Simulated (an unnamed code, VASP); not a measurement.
**One calculation of ScAs4, two programs**

File INCAR:

```
PREC = Accurate ; ENCUT = 500
EDIFF = 1E-7 ; ISMEAR = 0
SIGMA = 0.1 ; LREAL = False
LASPH = True ; NELM = 120
ALGO = Normal ; ISIF = 3
LWAVE = False ; LCHARG = False
GGA = PE ; IBRION = 2
NSW = 90 ; EDIFFG = -0.04
GGA_COMPAT = False ; NELMIN = 4
```

File KPOINTS:

```
Automatic mesh
0
Gamma
  6 6 6
```

Contents of POSCAR:

```
ScAs4
1.0
   -3.4552544200      3.4552544200      2.1452412600
    3.4552544200     -3.4552544200      2.1452412600
    3.4552544200      3.4552544200     -2.1452412600
Sc As
1 4
Direct
    0.0000000000      0.0000000000      0.0000000000
    0.6034164200      0.2047435300      0.8081599500
    0.3965835800      0.7952564700      0.1918400500
    0.2047435300      0.3965835800      0.6013271100
    0.7952564700      0.6034164200      0.3986728900
```

Input for the unnamed code:

```yaml
crystal:
  lattice:
    - [-3.45525442, 3.45525442, 2.14524126]
    - [3.45525442, -3.45525442, 2.14524126]
    - [3.45525442, 3.45525442, -2.14524126]
  atoms:
    - { symbol: Sc, position: [0.0, 0.0, 0.0] }
    - { symbol: As, position: [0.60341642, 0.20474353, 0.80815995] }
    - { symbol: As, position: [0.39658358, 0.79525647, 0.19184005] }
    - { symbol: As, position: [0.20474353, 0.39658358, 0.60132711] }
    - { symbol: As, position: [0.79525647, 0.60341642, 0.39867289] }
basis:
  ecutwfc: 420
kpoints:
  mp_grid: { grid: [6, 6, 6] }
hamiltonian:
  xc: pbe
scf:
  occupations: { method: gaussian, width: 0.1 }
  lower_state_search: "off"
output:
  forces: true
  stress: true
  eigenvalues: true
relax:
  adjacent_minimum: "off"
  f_tol: 0.04
  max_steps: 70
  cell: { stress_tol: 0.4 }
```

Change from the starting cell: species swapped into the VAu4 type (I4/m, No. 87).

Alike in both runs: task relaxation of cell and atoms; functional PBE; k mesh 6 × 6 × 6; occupations gaussian, width 0.1 eV; no spin polarisation.

|  | VASP | unnamed code |
| --- | --- | --- |
| version | VASP 6.6.1 | unnamed code |
| potentials or method | VASP PAW PBE potentials, release 64 (Sc_sv, As) | scalar-relativistic, plane waves, PAW |
| plane-wave cutoff (eV) | 500 | 420 |
| valence electrons in the cell | 31 | 71 |

The unnamed code gave:

```
gap on the k mesh at the Fermi level, each at its own relaxed structure (eV)  : none
relaxed volume (Å³/atom)                                                      : 20.04
relaxed length of the cell vector where the two differ most in proportion (Å) : 5.543
```

**Question.** Estimate VASP's values.

**Answer.** gap on the k mesh at the Fermi level, each at its own relaxed structure (eV): none; relaxed volume (Å³/atom): 20.16; relaxed length of the cell vector where the two differ most in proportion (Å): 5.554.

A gap of «none» marks a metal or a gap that the smearing closes. VASP's potentials hold 31 valence electrons a cell and the unnamed code's 71, so a difference there can come from the potentials and not from the codes.

Run times:

- unnamed code: 213 s of wall time on 1 thread of an Intel Xeon at 2.5 GHz (Skylake/Cascade Lake), started by `dft run input.yaml --threads 1 --pin off --max-ram 2560MiB --backend cpu --events-out ev --progress --plain --runs-dir out`.

Each run was timed once on a shared host, so it is rough. The unnamed code's time covers its whole relaxation, of 9 steps. The unnamed code was a development build. These times show the scale of the cost.
